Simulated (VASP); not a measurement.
Here is a VASP 6.6.1 calculation.

INCAR

```
ALGO = Normal
EDIFF = 1E-7
ENCUT = 520
GGA = PE
ISIF = 2
ISMEAR = -1
LASPH = True
LCHARG = False
LREAL = False
LWAVE = False
NBANDS = 21
NELM = 60
PREC = Accurate
SIGMA = 0.08
```

File KPOINTS:

```
k-points
0
Gamma
  12 12 7
```

Contents of POSCAR:

```
CoSi
1.0
    2.9531969963      0.0000000000      0.0000000000
   -1.4765984982      2.5575436211      0.0000000000
    0.0000000000      0.0000000000      4.7392239132
Co Si
2 2
Direct
    0.0000000000      0.0000000000      0.0000000000
    0.0000000000      0.0000000000      0.5000000000
    0.3333333333      0.6666666667      0.2500000000
    0.6666666667      0.3333333333      0.7500000000
```

Potentials or basis: VASP PAW PBE potentials, release 64 (Co, Si).

Run with:

```bash
$ cat potpaw_PBE.64/Co/POTCAR potpaw_PBE.64/Si/POTCAR > POTCAR
$ mpirun -np 1 vasp_std > vasp.out
```

Q: Predict the pressure.

A: 117.9 GPa.

Q: What does it give for the band gap on the k mesh?

A: Zero (bands 13 and 14 overlap by 3.45 eV).

Stress tensor (GPa, compression positive):
```
117.84   0.00   0.00
  0.00 117.84   0.00
  0.00   0.00 118.03
```

Caveat: the cell stands under pressure; the run has no spin polarisation. Spin polarisation is off, so any magnetic state and its effect on volume and gap are missing.

Run time: the PBE single point behind this (4 atoms in its input) took 20 s on one MPI rank of Intel Xeon 6975P-C (Granite Rapids). The host was shared with other jobs, which can slow a run.
